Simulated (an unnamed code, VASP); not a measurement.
**Be in VASP and in the unnamed code**

INCAR

```
SYSTEM = Be
PREC = Accurate
ENCUT = 600
EDIFF = 1E-6
ISMEAR = 0
SIGMA = 0.1
LREAL = .False.
LASPH = .True.
NELM = 100
ALGO = Fast
ISIF = 3
LWAVE = .False.
LCHARG = .False.
GGA = PS
IBRION = 2
NSW = 100
EDIFFG = -0.015
```

The input KPOINTS:

```
regular mesh
0
Gamma
  6 6 6
  0 0 0
```

The input POSCAR:

```
Be
1.0
    2.2750656803      3.5719401154     -0.0016324124
    2.2413569908     -3.5508010152      0.0060890286
   -1.1333051153     -0.0007219911     -4.3069399343
Be
8
Direct
    0.0744833308      0.5758457978      0.2582805482
    0.5524278209      0.5686511942      0.2493035675
    0.0399771293      0.0789994133      0.2845942176
    0.5781199525      0.0933007960      0.2687031463
    0.4162241241      0.8937890643      0.7336147499
    0.9381656700      0.9649512506      0.7570489411
    0.4817863802      0.4286615314      0.7133335171
    0.9188155921      0.3958009524      0.7351213122
```

Input for the unnamed code:

```yaml
crystal:
  lattice:
    - [2.2750656803, 3.5719401154, -0.0016324124]
    - [2.2413569908, -3.5508010152, 0.0060890286]
    - [-1.1333051153, -0.0007219911, -4.3069399343]
  atoms:
    - { symbol: Be, position: [0.0744833308, 0.5758457978, 0.2582805482] }
    - { symbol: Be, position: [0.5524278209, 0.5686511942, 0.2493035675] }
    - { symbol: Be, position: [0.0399771293, 0.0789994133, 0.2845942176] }
    - { symbol: Be, position: [0.5781199525, 0.093300796, 0.2687031463] }
    - { symbol: Be, position: [0.4162241241, 0.8937890643, 0.7336147499] }
    - { symbol: Be, position: [0.93816567, 0.9649512506, 0.7570489411] }
    - { symbol: Be, position: [0.4817863802, 0.4286615314, 0.7133335171] }
    - { symbol: Be, position: [0.9188155921, 0.3958009524, 0.7351213122] }
basis:
  ecutwfc: 420
kpoints:
  mp_grid: { grid: [6, 6, 6] }
hamiltonian:
  xc: pbesol
scf:
  occupations: { method: gaussian, width: 0.1 }
output:
  forces: true
  stress: true
  eigenvalues: true
relax:
  adjacent_minimum: "off"
  f_tol: 0.015
  max_steps: 120
  cell: { stress_tol: 0.15 }
```

Change from the starting cell: black phosphorus type (Cmce, No. 64); cell x4, atoms moved at random (sigma 0.1 Å) and cell strained at random (1.5 %), then relaxed without symmetry.

Alike in both runs: task relaxation of cell and atoms; functional PBEsol; k mesh 6 × 6 × 6; occupations gaussian, width 0.1 eV; no spin polarisation.

```csv
,VASP,unnamed code
version,VASP 6.6.1,unnamed code
potentials or method,"VASP PAW PBE potentials, release 64 (Be)","scalar-relativistic, plane waves, PAW"
plane-wave cutoff (eV),600,420
valence electrons in the cell,16,16
```

```csv
,VASP,unnamed code,unnamed code less VASP
"gap on the k mesh at the Fermi level, each at its own relaxed structure (eV)",none,none,-
relaxed volume (Å³/atom),7.85,7.81,-0.048
relaxed length of the cell vector where the two differ most in proportion (Å),4.219,3.863,-0.3560
```

VASP's potentials were made for PBE, not for PBEsol. A gap of «none» marks a metal or a gap that the smearing closes. One of these differences is far larger than is usual between the two programs; its cause wasn't traced.
